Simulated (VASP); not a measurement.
# SiNi3 (Pm-3m) in VASP: single point with LDA

Aim: the single point of SiNi3 with LDA.

Everything below comes from runs of VASP 6.6.1. Logs are shortened: lines on timing, memory, paths and dates and some standing lists are left out, and cuts for length are marked.

**1. The cell of the first run**

It takes space group Pm-3m (No. 221, cubic). The conventional cell has a = 3.542 Å, b = 3.542 Å, c = 3.542 Å, α = 90.00°, β = 90.00°, γ = 90.00°. Si (site symmetry m-3m) has 12 Ni at 2.50 Å within 3.3 Å. Within 3.3 Å of Ni (site symmetry 4/mmm) lie 4 Si at 2.50 Å and 8 Ni at 2.50 Å.

**2. Single point, LDA, collinear spin, ferromagnetic start**

The input, INCAR:

```
SYSTEM = SiNi3
ALGO = Normal ; EDIFF = 1E-6
ENCUT = 600 ; GGA_COMPAT = .False.
ISIF = 2 ; ISMEAR = -1
ISPIN = 2 ; LASPH = .True.
LCHARG = .False. ; LMAXMIX = 4
LORBIT = 11 ; LREAL = .False.
LWAVE = .False. ; MAGMOM = 0 1.5 1.5 1.5
NBANDS = 29 ; NELM = 200
PREC = Accurate ; SIGMA = 0.05
```

The input, KPOINTS:

```
k-points
0
Gamma
  6 6 6
  0 0 0
```

The input, POSCAR:

```
SiNi3
1.0
    3.5420000000      0.0000000000      0.0000000000
    0.0000000000      3.5420000000      0.0000000000
    0.0000000000      0.0000000000      3.5420000000
Si Ni
1 3
Direct
    0.0000000000      0.0000000000      0.0000000000
    0.0000000000      0.5000000000      0.5000000000
    0.5000000000      0.0000000000      0.5000000000
    0.5000000000      0.5000000000      0.0000000000
```

Potentials or basis: VASP PAW LDA potentials, release 64 (Si, Ni).

The run is started by

```bash
$ cat potpaw_LDA.64/Si/POTCAR potpaw_LDA.64/Ni/POTCAR > POTCAR
$ mpirun -np 1 vasp_std > vasp.out
```

OUTCAR:

```text
SYSTEM = SiNi3
   EDIFF = 1E-6
   ENCUT = 600
   ISIF = 2
   ISMEAR = -1
   ISPIN = 2
   LASPH = .True.
   LORBIT = 11
   LREAL = .False.
   NELM = 200
   PREC = Accurate

 ion  position               nearest neighbor table
   1  0.000  0.000  0.000-   2 2.50   3 2.50   4 2.50   2 2.50   3 2.50   2 2.50   4 2.50   2 2.50
                             3 2.50   4 2.50   3 2.50   4 2.50
   2  0.000  0.500  0.500-   1 2.50   3 2.50   4 2.50   1 2.50   4 2.50   1 2.50   3 2.50   1 2.50
                             3 2.50   4 2.50   4 2.50   3 2.50
   3  0.500  0.000  0.500-   1 2.50   2 2.50   4 2.50   1 2.50   4 2.50   2 2.50   4 2.50   4 2.50
                             1 2.50   2 2.50   1 2.50   2 2.50
   4  0.500  0.500  0.000-   1 2.50   2 2.50   3 2.50   2 2.50   3 2.50   1 2.50   3 2.50   3 2.50
                             1 2.50   2 2.50   2 2.50   1 2.50

  LATTYP: Found a simple cubic cell.
 ALAT       =     3.5420000000

  Lattice vectors:

 A1 = (   3.5420000000,   0.0000000000,   0.0000000000)
 A2 = (   0.0000000000,   3.5420000000,   0.0000000000)
 A3 = (   0.0000000000,   0.0000000000,   3.5420000000)

Analysis of symmetry for initial positions (statically):
=====================================================================
 Subroutine PRICEL returns:
 Original cell was already a primitive cell.

 Routine SETGRP: Setting up the symmetry group for a
 simple cubic supercell.

 Subroutine GETGRP returns: Found 48 space group operations
 (whereof 48 operations were pure point group operations)
 out of a pool of 48 trial point group operations.

The static configuration has the point symmetry O_h .

Analysis of symmetry for dynamics (positions and initial velocities):
=====================================================================
 Subroutine PRICEL returns:
 Original cell was already a primitive cell.

 Routine SETGRP: Setting up the symmetry group for a
 simple cubic supercell.

 Subroutine GETGRP returns: Found 48 space group operations
 (whereof 48 operations were pure point group operations)
 out of a pool of 48 trial point group operations.

The dynamic configuration has the point symmetry O_h .

Analysis of structural, dynamic, and magnetic symmetry:
=====================================================================
 Subroutine PRICEL returns:
 Original cell was already a primitive cell.

 Routine SETGRP: Setting up the symmetry group for a
[... 130 lines left out ...]
   GGA     = CA    functional components
   LHFCALC =     F    Hartree Fock is set to
   AEXX    =    0.0000 exact exchange contribution
   IVDW    =     0    specifies the selected vdW correction
   LEPSILON=     F    determine dielectric tensor
   LRPA    =     F    only Hartree local field effects (RPA)
 spin polarized calculation
  energy-cutoff  :      600.00
  volume of cell :       44.44
 maximum number of plane-waves:      1503
   NGX = 15   NGY = 15   NGZ = 15

 number of electron      33.9999988 magnetization      -0.0076624

 number of electron      33.9999988 magnetization       0.0011320

 Free energy of the ion-electron system (eV)
  ---------------------------------------------------
  ext. energy  EPLUGINS =         0.00000000
  ---------------------------------------------------
  free energy    TOTEN  =       -27.64944124 eV

  energy without entropy =      -27.63459291  energy(sigma->0) =      -27.64201707

 E-fermi :   9.9830     XC(G=0): -13.2046

 val. band max:        9.9544741071   @ k =   0.5000   0.5000   0.3333
 cond. band min:       9.9880001208   @ k =   0.0000   0.0000   0.0000
 fundamental gap:      0.0335260137
 Fermi energy:         9.9830163882

 spin component 1

 k-point     1 :       0.0000    0.0000    0.0000
  band No.  band energies     occupation
      1      -1.6470      1.00000
      2       5.3015      1.00000
      3       6.1018      1.00000
      4       6.1018      1.00000
      5       6.5729      1.00000
      6       6.5729      1.00000
[... 629 lines left out ...]
     28      26.4185      0.00000
     29      30.9961      0.00000
 Fermi energy:         9.9830163882

 spin component 2

 k-point     1 :       0.0000    0.0000    0.0000
  band No.  band energies     occupation
      1      -1.6471      1.00000
      2       5.3016      1.00000
      3       6.1019      1.00000
      4       6.1019      1.00000
      5       6.5733      1.00000
      6       6.5733      1.00000
[... 629 lines left out ...]
     28      26.4185      0.00000
     29      31.0210      0.00000

------------------------ aborting loop because EDIFF is reached ----------------------------------------

  FORCE on cell =-STRESS in cart. coord.  units (eV):
  Direction    XX          YY          ZZ          XY          YZ          ZX
  --------------------------------------------------------------------------------------
  -------------------------------------------------------------------------------------
  Total       -5.5119451     -5.5119451     -5.5119451      0.0000000     -0.0000000      0.0000000
  in kB     -198.7329110   -198.7329110   -198.7329110      0.0000000     -0.0000000      0.0000000
  external PRESSURE =    -198.7329110 kB  Pullay stress =       0.0000000 kB

 VOLUME and BASIS-vectors are now :
 -----------------------------------------------------------------------------
  energy-cutoff  :      600.00
  volume of cell :       44.44
      direct lattice vectors                 reciprocal lattice vectors
     3.542000000  0.000000000  0.000000000     0.282326369  0.000000000  0.000000000
     0.000000000  3.542000000  0.000000000     0.000000000  0.282326369  0.000000000
     0.000000000  0.000000000  3.542000000     0.000000000  0.000000000  0.282326369

 POSITION                                       TOTAL-FORCE (eV/Angst)
 -----------------------------------------------------------------------------------
      0.00000      0.00000      0.00000         0.000000      0.000000      0.000000
      0.00000      1.77100      1.77100         0.000000      0.000000      0.000000
      1.77100      0.00000      1.77100         0.000000      0.000000      0.000000
      1.77100      1.77100      0.00000         0.000000      0.000000      0.000000
 -----------------------------------------------------------------------------------
    total drift:                                0.000000      0.000000      0.000000

  FREE ENERGIE OF THE ION-ELECTRON SYSTEM (eV)
  ---------------------------------------------------
  free  energy   TOTEN  =       -27.6494412362 eV

  energy  without entropy=      -27.6345929113  energy(sigma->0) =      -27.64201707

 total charge

# of ion       s       p       d       tot
------------------------------------------
    1        0.737   0.802   0.000   1.539
    2        0.475   0.538   8.411   9.424
    3        0.475   0.538   8.411   9.424
    4        0.475   0.538   8.411   9.424
--------------------------------------------------
tot          2.162   2.416  25.234  29.812

 magnetization (x)

# of ion       s       p       d       tot
------------------------------------------
    1       -0.000  -0.000   0.000  -0.000
    2       -0.000  -0.000   0.000   0.000
    3       -0.000  -0.000   0.000   0.000
    4       -0.000  -0.000   0.000   0.000
--------------------------------------------------
tot         -0.000  -0.000   0.001   0.000
```

OSZICAR:

```text
N       E                     dE             d eps       ncg     rms          rms(c)
DAV:   1     0.214089960017E+03    0.21409E+03   -0.16043E+04  2392   0.171E+03
DAV:   2    -0.153382543736E+02   -0.22943E+03   -0.21333E+03  2325   0.316E+02
DAV:   3    -0.305980652306E+02   -0.15260E+02   -0.14242E+02  2549   0.977E+01
DAV:   4    -0.308969588480E+02   -0.29889E+00   -0.29805E+00  2687   0.131E+01
DAV:   5    -0.309055206552E+02   -0.85618E-02   -0.85609E-02  2848   0.196E+00    0.211E+01
DAV:   6    -0.318667818005E+02   -0.96126E+00   -0.27846E+01  2798   0.953E+01    0.197E+01
DAV:   7    -0.277063765042E+02    0.41604E+01   -0.10407E+01  2857   0.541E+01    0.385E+00
DAV:   8    -0.276653638489E+02    0.41013E-01   -0.28501E-01  2819   0.408E+00    0.154E+00
DAV:   9    -0.276530620758E+02    0.12302E-01   -0.15169E-02  3332   0.129E+00    0.739E-01
DAV:  10    -0.276505762503E+02    0.24858E-02   -0.10255E-03  3094   0.384E-01    0.362E-01
DAV:  11    -0.276494723197E+02    0.11039E-02   -0.36213E-04  3020   0.296E-01    0.977E-02
DAV:  12    -0.276494379062E+02    0.34413E-04   -0.12584E-04  3139   0.101E-01    0.529E-02
DAV:  13    -0.276494415144E+02   -0.36082E-05   -0.10208E-05  2665   0.404E-02    0.146E-02
DAV:  14    -0.276494412362E+02    0.27821E-06   -0.73394E-07  1903   0.103E-02
   1 F= -.27649441E+02 E0= -.27642017E+02  d E =-.148483E-01  mag=    -0.0001
```

Wall time 77 s (1 thread of Intel Xeon 8481C, shared host); peak memory 0.17 GiB.

Results:

| Property | Result |
| --- | --- |
| Free energy | -27.6494 eV |
| Pressure | -19.9 GPa |
| Band gap on the k mesh | zero (filled and empty bands overlap) |
| Net moment | 0.00 μB per cell |
| Valence electrons inside the program's atomic spheres | Si 1.54; Ni 9.42 |

Levels at points of the mesh, in eV from the Fermi level:
Spin up:
```
           k point  band 15  band 16  band 17  band 18  band 19  band 20
(0.00, 0.00, 0.00)    -0.59    -0.29     0.00     0.00     0.00     4.50
(0.50, 0.00, 0.00)    -1.11    -0.53     0.01     3.50     3.50     4.90
(0.50, 0.50, 0.00)    -1.09    -0.98    -0.94     0.62     0.62     5.42
(0.50, 0.50, 0.50)    -1.21    -0.30    -0.22    -0.22    -0.22     1.06
```
Spin down:
| k point | band 15 | band 16 | band 17 | band 18 | band 19 | band 20 |
| --- | --- | --- | --- | --- | --- | --- |
| (0.00, 0.00, 0.00) | -0.59 | -0.29 | 0.01 | 0.01 | 0.01 | 4.50 |
| (0.50, 0.00, 0.00) | -1.11 | -0.53 | 0.01 | 3.50 | 3.50 | 4.90 |
| (0.50, 0.50, 0.00) | -1.08 | -0.98 | -0.94 | 0.62 | 0.62 | 5.42 |
| (0.50, 0.50, 0.50) | -1.21 | -0.30 | -0.22 | -0.22 | -0.22 | 1.06 |

Caveat: the cell stands under tension; the moments typed at the start vanished in this run.

The gap in the log of VASP goes by the Fermi energy; the results here count the filled bands.